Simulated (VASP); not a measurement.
A run of VASP 6.6.1 is set up as follows.

File INCAR:

```
SYSTEM = Si
  ALGO = Normal
  EDIFF = 1E-7
  EDIFFG = -0.01
  ENCUT = 500
  GGA = PE
  GGA_COMPAT = .False.
  IBRION = 2
  ISIF = 3
  ISMEAR = 0
  LASPH = .True.
  LCHARG = .False.
  LREAL = .False.
  LWAVE = .False.
  NELM = 120
  NELMIN = 4
  NSW = 80
  PREC = Accurate
  SIGMA = 0.01
```

File KPOINTS:

```
k-points
0
Gamma
  6 6 6
  0 0 0
```

The input POSCAR:

```
Si
1.0
    0.0000000000      2.6706167329      2.6177349785
    2.6706167329      0.0000000000      2.6177349785
    2.6706167329      2.6706167329      0.0000000000
Si
2
Direct
    0.0000000000      0.0000000000      0.0000000000
    0.2500000000      0.2500000000      0.2500000000
```

Potentials or basis: VASP PAW PBE potentials, release 64 (Si).

Command:

```sh
$ cat potpaw_PBE.64/Si/POTCAR > POTCAR
$ mpirun -np 1 vasp_std > vasp.out
```

What does it give for the relaxed cell?

a = 3.868 Å, b = 3.868 Å, c = 3.868 Å, α = 60.00°, β = 60.00°, γ = 60.00°.

Estimate the space group after relaxing (to 0.1 Å).

Fd-3m (No. 227).

The path:
```csv
step,energy change (eV),largest force (eV/Å),pressure (GPa),volume (Å³)
1,0.0000,0.0000,9.89,37.34
2,-0.0496,0.0000,-5.42,43.92
3,-0.1031,0.0000,-0.09,40.95
4,-0.1030,0.0000,0.07,40.88
5,-0.1044,0.0000,0.09,40.87
6,-0.1047,0.0000,0.11,40.86
7,-0.1047,0.0000,0.11,40.86
8,-0.1047,0.0000,-0.08,40.95
9,-0.1048,0.0000,0.01,40.91
```

Time and hardware: the PBE cell relaxation behind this (2 atoms in its input) took 40 s on one MPI rank of AMD EPYC (Zen 3). The host was shared, so the time is rough.
